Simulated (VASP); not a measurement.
# Ge29H36 in VASP: single point with PBEsol

Aim: the single point of Ge29H36 with PBEsol.

All numbers are computed with VASP 6.6.1; they aren't measurements. Logs are shortened: lines on timing, memory, paths and dates and some standing lists are left out, and cuts for length are marked.

## 1. The cell of the first run

The cell holds a cluster in a box, 65 atoms: a = 21.200 Å, b = 21.200 Å, c = 21.200 Å, α = 90.00°, β = 90.00°, γ = 90.00°.

## 2. Single point, PBEsol

Contents of INCAR:

```
ALGO     = Normal         # electronic algorithm
EDIFF    = 1E-7           # SCF threshold, eV
ENCUT    = 520            # plane-wave cutoff, eV
GGA      = PS             # functional
ISIF     = 2              # what is computed and relaxed
ISMEAR   = -1             # smearing method
LASPH    = T              # aspherical terms in the spheres
LCHARG   = F              # write CHGCAR
LREAL    = Auto         
LUSENCCL = F            
LWAVE    = F              # write WAVECAR
NBANDS   = 259            # bands
NELM     = 80             # most SCF steps
PREC     = Accurate       # precision mode
SIGMA    = 0.05           # smearing width, eV
```

Contents of KPOINTS:

```
k-points
0
Gamma
  1 1 1
```

Contents of POSCAR:

```
Ge29H36
1.0
   21.2000000000      0.0000000000      0.0000000000
    0.0000000000     21.2000000000      0.0000000000
    0.0000000000      0.0000000000     21.2000000000
Ge H
29 36
Direct
    0.4998896000      0.5001489000      0.4998483000
    0.3017147000      0.5711122000      0.5705822000
    0.5704734000      0.3019072000      0.5708362000
    0.5706733000      0.5706847000      0.3017107000
    0.5663152000      0.5665390000      0.5662755000
    0.3675241000      0.3678750000      0.4993464000
    0.3676318000      0.6325996000      0.5003447000
    0.6320969000      0.3676909000      0.5005837000
    0.6323221000      0.6324310000      0.4993805000
    0.4289387000      0.4291790000      0.3017127000
    0.4334259000      0.4338243000      0.5663040000
    0.4292033000      0.6984740000      0.5705612000
    0.6980568000      0.4294004000      0.5705825000
    0.3675492000      0.4995907000      0.3675514000
    0.3675783000      0.5009167000      0.6321760000
    0.6323655000      0.5006461000      0.3676595000
    0.6321764000      0.4995441000      0.6322205000
    0.4291651000      0.3019961000      0.4291939000
    0.4335000000      0.5665798000      0.4334246000
    0.4292339000      0.5710537000      0.6980506000
    0.6982202000      0.5710673000      0.4290172000
    0.4993669000      0.3678327000      0.3675677000
    0.5002753000      0.3678828000      0.6323088000
    0.5005968000      0.6324219000      0.3675617000
    0.4994155000      0.6325866000      0.6321209000
    0.3016316000      0.4293887000      0.4291030000
    0.5663549000      0.4336969000      0.4335168000
    0.5706834000      0.4292918000      0.6981255000
    0.5707716000      0.6983119000      0.4291647000
    0.2497198000      0.5351833000      0.5347259000
    0.2694775000      0.6174106000      0.6168090000
    0.5346369000      0.2498710000      0.5349622000
    0.6167219000      0.2697310000      0.6171561000
    0.5345900000      0.5345715000      0.2499970000
    0.6168288000      0.6168103000      0.2691325000
    0.3255257000      0.3257679000      0.5417647000
    0.3256457000      0.6746100000      0.4578182000
    0.6741091000      0.3255555000      0.4582085000
    0.6743602000      0.6744255000      0.5418719000
    0.3824937000      0.3826918000      0.2700368000
    0.4645201000      0.4647524000      0.2492959000
    0.3828921000      0.7306152000      0.6168479000
    0.4650395000      0.7505493000      0.5347394000
    0.7305925000      0.3832960000      0.6167891000
    0.7498178000      0.4653864000      0.5344378000
    0.3255075000      0.5419967000      0.3254778000
    0.3254707000      0.4585870000      0.6742601000
    0.6744025000      0.4581695000      0.3256466000
    0.6742216000      0.5419679000      0.6742752000
    0.3829425000      0.2696905000      0.3829378000
    0.4650436000      0.2500588000      0.4651769000
    0.3830302000      0.6173006000      0.7303965000
    0.4652153000      0.5351028000      0.7499450000
    0.7506166000      0.5355314000      0.4646646000
    0.7299364000      0.6175087000      0.3825564000
    0.5417681000      0.3257682000      0.3255079000
    0.4577445000      0.3259423000      0.6743600000
    0.4582486000      0.6745164000      0.3254835000
    0.5419421000      0.6746208000      0.6740838000
    0.2695399000      0.3830735000      0.3827856000
    0.2495191000      0.4651939000      0.4649073000
    0.5350201000      0.4650826000      0.7503403000
    0.6170241000      0.3828891000      0.7300628000
    0.5348215000      0.7503289000      0.4649630000
    0.6170504000      0.7305178000      0.3828931000
```

Potentials or basis: VASP PAW PBE potentials, release 64 (Ge_d, H).

Run with:

```sh
cat potpaw_PBE.64/Ge_d/POTCAR potpaw_PBE.64/H/POTCAR > POTCAR
mpirun -np 1 vasp_gam > vasp.out
```

OUTCAR:

```text
EDIFF = 1E-7
   ENCUT = 520
   GGA = PS
   ISIF = 2
   ISMEAR = -1
   LASPH = T
   LREAL = Auto
   NELM = 80
   PREC = Accurate

 ion  position               nearest neighbor table
   1  0.500  0.500  0.500-   5 2.44  11 2.44  19 2.44  27 2.44
   2  0.302  0.571  0.571-  30 1.54  31 1.55   7 2.42  15 2.42
   3  0.570  0.302  0.571-  32 1.54  33 1.55  23 2.42   8 2.42
   4  0.571  0.571  0.302-  34 1.54  35 1.55  24 2.42  16 2.42
   5  0.566  0.567  0.566-  25 2.43   9 2.43  17 2.43   1 2.44
   6  0.368  0.368  0.499-  36 1.55  26 2.42  18 2.42  11 2.43
[... 21 lines left out ...]
  28  0.571  0.429  0.698-  62 1.54  63 1.55  23 2.42  17 2.42
  29  0.571  0.698  0.429-  64 1.54  65 1.55   9 2.42  24 2.42
  30  0.250  0.535  0.535-   2 1.54
  31  0.269  0.617  0.617-   2 1.55
  32  0.535  0.250  0.535-   3 1.54
  33  0.617  0.270  0.617-   3 1.55
  34  0.535  0.535  0.250-   4 1.54
  35  0.617  0.617  0.269-   4 1.55
[... 28 lines left out ...]
  64  0.535  0.750  0.465-  29 1.54
  65  0.617  0.731  0.383-  29 1.55

  LATTYP: Found a simple cubic cell.
 ALAT       =    21.2000000000

  Lattice vectors:

 A1 = (  21.2000000000,   0.0000000000,   0.0000000000)
 A2 = (   0.0000000000,  21.2000000000,   0.0000000000)
 A3 = (   0.0000000000,   0.0000000000,  21.2000000000)

Analysis of symmetry for initial positions (statically):
=====================================================================
 Subroutine PRICEL returns:
 Original cell was already a primitive cell.

 Routine SETGRP: Setting up the symmetry group for a
 simple cubic supercell.

 Subroutine GETGRP returns: Found  1 space group operations
 (whereof  1 operations were pure point group operations)
 out of a pool of 48 trial point group operations.

The static configuration has the point symmetry C_1 .

Analysis of symmetry for dynamics (positions and initial velocities):
=====================================================================
 Subroutine PRICEL returns:
 Original cell was already a primitive cell.

 Routine SETGRP: Setting up the symmetry group for a
 simple cubic supercell.

 Subroutine GETGRP returns: Found  1 space group operations
 (whereof  1 operations were pure point group operations)
 out of a pool of 48 trial point group operations.

The dynamic configuration has the point symmetry C_1 .

 Subroutine INISYM returns: Found  1 space group operations
 (whereof  1 operations are pure point group operations),
 and found     1 'primitive' translations

----------------------------------------------------------------------------------------

                                     Primitive cell

  volume of cell :    9528.1280

  direct lattice vectors                    reciprocal lattice vectors
    21.200000000  0.000000000  0.000000000     0.047169811  0.000000000  0.000000000
     0.000000000 21.200000000  0.000000000     0.000000000  0.047169811  0.000000000
     0.000000000  0.000000000 21.200000000     0.000000000  0.000000000  0.047169811

  length of vectors
    21.200000000 21.200000000 21.200000000     0.047169811  0.047169811  0.047169811

  position of ions in fractional coordinates (direct lattice)
     0.499889600  0.500148900  0.499848300
     0.301714700  0.571112200  0.570582200
     0.570473400  0.301907200  0.570836200
     0.570673300  0.570684700  0.301710700
     0.566315200  0.566539000  0.566275500
     0.367524100  0.367875000  0.499346400
[... 57 lines left out ...]
     0.534821500  0.750328900  0.464963000
     0.617050400  0.730517800  0.382893100

  ion indices of the primitive-cell ions
   primitive index   ion index
                 1           1
                 2           2
                 3           3
                 4           4
                 5           5
                 6           6
[... 57 lines left out ...]
                64          64
                65          65

----------------------------------------------------------------------------------------

 KPOINTS: k-points

Automatic generation of k-mesh.
 Grid dimensions read from file:
 generate k-points for:    1    1    1

 Generating k-lattice:

  Cartesian coordinates                     Fractional coordinates (reciprocal lattice)
     0.047169811  0.000000000  0.000000000     1.000000000  0.000000000  0.000000000
     0.000000000  0.047169811  0.000000000     0.000000000  1.000000000  0.000000000
     0.000000000  0.000000000  0.047169811     0.000000000  0.000000000  1.000000000

  Length of vectors
     0.047169811  0.047169811  0.047169811

  Shift w.r.t. Gamma in fractional coordinates (k-lattice)
     0.000000000  0.000000000  0.000000000

 Subroutine IBZKPT returns following result:
 ===========================================

 Found      1 irreducible k-points:

 Following reciprocal coordinates:
            Coordinates               Weight
  0.000000  0.000000  0.000000      1.000000
   k-points           NKPTS =      1   k-points in BZ     NKDIM =      1   number of bands    NBANDS=    259
   number of dos      NEDOS =    301   number of ions     NIONS =     65
   total plane-waves  NPLWV = ******
   dimension x,y,z NGX =   160 NGY =  160 NGZ =  160
   dimension x,y,z NGXF=   320 NGYF=  320 NGZF=  320
   ions per type =              29  36
   NGX,Y,Z   is equivalent  to a cutoff of  12.55, 12.55, 12.55 a.u.
   NGXF,Y,Z  is equivalent  to a cutoff of  25.09, 25.09, 25.09 a.u.
 SYSTEM =  unknown system
   PREC   = accura    normal or accurate (medium, high low for compatibility)
   ISTART =      0    job   : 0-new  1-cont  2-samecut
   ICHARG =      2    charge: 1-file 2-atom 10-const
   ISPIN  =      1    spin polarized calculation?
   LNONCOLLINEAR =      F non collinear calculations
   LSORBIT =      F    spin-orbit coupling
   LASPH  =      T    aspherical Exc in radial PAW
   ENCUT  =  520.0 eV  38.22 Ry    6.18 a.u.  39.42 39.42 39.42*2*pi/ulx,y,z
   NELM   =     80;   NELMIN=  2; NELMDL= -5     # of ELM steps
   EDIFF  = 0.1E-06   stopping-criterion for ELM
   LREAL  =      T    real-space projection
   EDIFFG = 0.1E-05   stopping-criterion for IOM
   NSW    =      0    number of steps for IOM
   IBRION =     -1    ionic relax: 0-MD 1-quasi-New 2-CG
   NFREE  =      0    steps in history (QN), initial steepest desc. (CG)
   ISIF   =      2    stress and relaxation
   ISYM   =      2    0-nonsym 1-usesym 2-fastsym
   POTIM  = 0.5000    time-step for ionic-motion
   TEBEG  =    0.0;   TEEND  =   0.0 temperature during run
   PSTRESS=    0.0 pullay stress
   NELECT =     442.0000    total number of electrons
   NUPDOWN=      -1.0000    fix difference up-down
   EMIN   =  10.00;   EMAX   =-10.00  energy-range for DOS
   EFERMI =   0.00;   METHOD = LEGACY
   ISMEAR =    -1;   SIGMA  =   0.05  broadening in eV -4-tet -1-fermi 0-gaus
   EFERMI_NEDOS =   21; number of points for ismear=-14 and -15
   IALGO  =     38    algorithm
   IMIX   =      4    mixing-type and parameters
     AMIX     =   0.40;   BMIX     =  1.00
     AMIX_MAG =   1.60;   BMIX_MAG =  1.00
  volume/ion in A,a.u.               =     146.59       989.22
  Fermi-wavevector in a.u.,A,eV,Ry     =   0.588229  1.111592  4.707797  0.346013
  Thomas-Fermi vector in A             =   1.635412
   LORBIT       =      0    0 simple, 1 ext, 2 COOP (PROOUT), +10 PAW based schemes
   GGA     = PS    functional components
   LHFCALC =     F    Hartree Fock is set to
   AEXX    =    0.0000 exact exchange contribution
   IVDW    =     0    specifies the selected vdW correction
   LEPSILON=     F    determine dielectric tensor
   LRPA    =     F    only Hartree local field effects (RPA)
 non-spin polarized calculation
  energy-cutoff  :      520.00
  volume of cell :     9528.13
 maximum number of plane-waves:    128324
 NGX is ok and might be reduce to   160

 number of electron     442.0000129 magnetization

 Free energy of the ion-electron system (eV)
  ---------------------------------------------------
  ext. energy  EPLUGINS =         0.00000000
  ---------------------------------------------------
  free energy    TOTEN  =      -252.63418329 eV

  energy without entropy =     -252.63418329  energy(sigma->0) =     -252.63418329

 E-fermi :  -3.8549     XC(G=0):  -1.2312

 val. band max:       -5.1985124126   @ k =   0.0000   0.0000   0.0000
 cond. band min:      -1.5459030735   @ k =   0.0000   0.0000   0.0000
 fundamental gap:      3.6526093392
 Fermi energy:        -3.8548606322

 k-point     1 :       0.0000    0.0000    0.0000
  band No.  band energies     occupation
      1     -28.2443      2.00000
      2     -28.2443      2.00000
      3     -28.2441      2.00000
      4     -28.2169      2.00000
      5     -28.2169      2.00000
      6     -28.2056      2.00000
[... 225 lines left out ...]
    232      -1.1249      0.00000
    233      -0.9840      0.00000
 [bands above 233 left out]

------------------------ aborting loop because EDIFF is reached ----------------------------------------

  FORCE on cell =-STRESS in cart. coord.  units (eV):
  Direction    XX          YY          ZZ          XY          YZ          ZX
  --------------------------------------------------------------------------------------
  -------------------------------------------------------------------------------------
  Total       -1.0875156     -1.0723401     -1.0534747     -0.0088581     -0.0026943     -0.0017956
  in kB       -0.1828683     -0.1803165     -0.1771443     -0.0014895     -0.0004530     -0.0003019
  external PRESSURE =      -0.1801097 kB  Pullay stress =       0.0000000 kB

 VOLUME and BASIS-vectors are now :
 -----------------------------------------------------------------------------
  energy-cutoff  :      520.00
  volume of cell :     9528.13
      direct lattice vectors                 reciprocal lattice vectors
    21.200000000  0.000000000  0.000000000     0.047169811  0.000000000  0.000000000
     0.000000000 21.200000000  0.000000000     0.000000000  0.047169811  0.000000000
     0.000000000  0.000000000 21.200000000     0.000000000  0.000000000  0.047169811

 POSITION                                       TOTAL-FORCE (eV/Angst)
 -----------------------------------------------------------------------------------
     10.59766     10.60316     10.59678         0.000533      0.000349      0.001423
      6.39635     12.10758     12.09634        -0.027784      0.007513      0.007702
     12.09404      6.40043     12.10173         0.009533     -0.027201      0.008474
     12.09827     12.09852      6.39627         0.007104      0.005781     -0.028062
     12.00588     12.01063     12.00504         0.003586      0.002365      0.002940
      7.79151      7.79895     10.58614        -0.015310     -0.015871     -0.014797
[... 57 lines left out ...]
     11.33822     15.90697      9.85722         0.020586     -0.018054     -0.019294
     13.08147     15.48698      8.11733        -0.023887     -0.012937      0.023906
 -----------------------------------------------------------------------------------
    total drift:                                0.003996     -0.006910      0.003721

  FREE ENERGIE OF THE ION-ELECTRON SYSTEM (eV)
  ---------------------------------------------------
  free  energy   TOTEN  =      -252.6341832883 eV

  energy  without entropy=     -252.6341832882  energy(sigma->0) =     -252.63418329
```

It took 5.6 min on 1 × NVIDIA H100 80GB with 1 thread of AMD EPYC 7R13 (Zen 3), shared host; peak memory 5 GiB.

What came out:

- Free energy: -252.6342 eV
- Largest force: 0.039 eV/Å
- Gap between the frontier levels: 3.65 eV

Forces on the atoms (eV/Å):
```
Ge   0.001  0.000  0.001
Ge  -0.028  0.008  0.008
Ge   0.010 -0.027  0.008
Ge   0.007  0.006 -0.028
Ge   0.004  0.002  0.003
Ge  -0.015 -0.016 -0.015
Ge  -0.015  0.014  0.013
Ge   0.016 -0.015  0.014
Ge   0.016  0.016 -0.014
Ge  -0.010 -0.011 -0.026
Ge  -0.004 -0.003  0.004
Ge  -0.010  0.027  0.010
Ge   0.029 -0.007  0.007
Ge  -0.016 -0.014 -0.016
Ge  -0.016  0.015  0.017
Ge   0.016  0.013 -0.016
Ge   0.016 -0.014  0.016
Ge  -0.008 -0.028 -0.009
Ge  -0.002  0.003 -0.003
Ge  -0.007  0.008  0.028
Ge   0.026  0.011 -0.011
Ge  -0.015 -0.016 -0.016
Ge   0.015 -0.015  0.015
Ge   0.015  0.016 -0.016
Ge  -0.014  0.016  0.015
Ge  -0.027 -0.009 -0.009
Ge   0.003 -0.004 -0.003
Ge   0.009 -0.010  0.027
Ge   0.009  0.027 -0.010
H    0.018  0.020  0.019
H    0.013 -0.024 -0.024
H    0.019  0.017  0.020
H   -0.023  0.013 -0.024
H    0.021  0.021  0.018
H   -0.024 -0.024  0.013
H    0.011  0.013 -0.012
H    0.012 -0.011  0.014
H   -0.012  0.012  0.012
H   -0.013 -0.011 -0.013
H    0.026  0.026  0.012
H   -0.019 -0.018  0.018
H    0.024 -0.013 -0.024
H   -0.020 -0.018  0.019
H   -0.014  0.024 -0.024
H   -0.019 -0.020  0.021
H    0.012 -0.012  0.012
H    0.012  0.011 -0.012
H   -0.012  0.013  0.012
H   -0.012 -0.012 -0.012
H    0.023  0.014  0.024
H   -0.020  0.017 -0.020
H    0.024 -0.024 -0.013
H   -0.021  0.020 -0.018
H   -0.018  0.017 -0.019
H   -0.013 -0.026  0.025
H   -0.013  0.012  0.013
H    0.014  0.012 -0.012
H    0.012 -0.012  0.011
H   -0.014 -0.012 -0.011
H    0.013  0.024  0.024
H    0.019 -0.019 -0.019
H    0.019 -0.019 -0.018
H   -0.025  0.025 -0.013
H    0.021 -0.018 -0.019
H   -0.024 -0.013  0.024
```

Levels at points of the mesh, in eV from the valence-band top:
```tsv
k point	band 217	band 218	band 219	band 220	band 221	band 222	band 223	band 224	band 225	band 226
(0.00, 0.00, 0.00)	-0.27	-0.27	0.00	0.00	0.00	3.65	3.67	3.67	3.67	3.73
```

Caveat: the PAW data sets were made with another functional, which shifts forces and pressure a little.
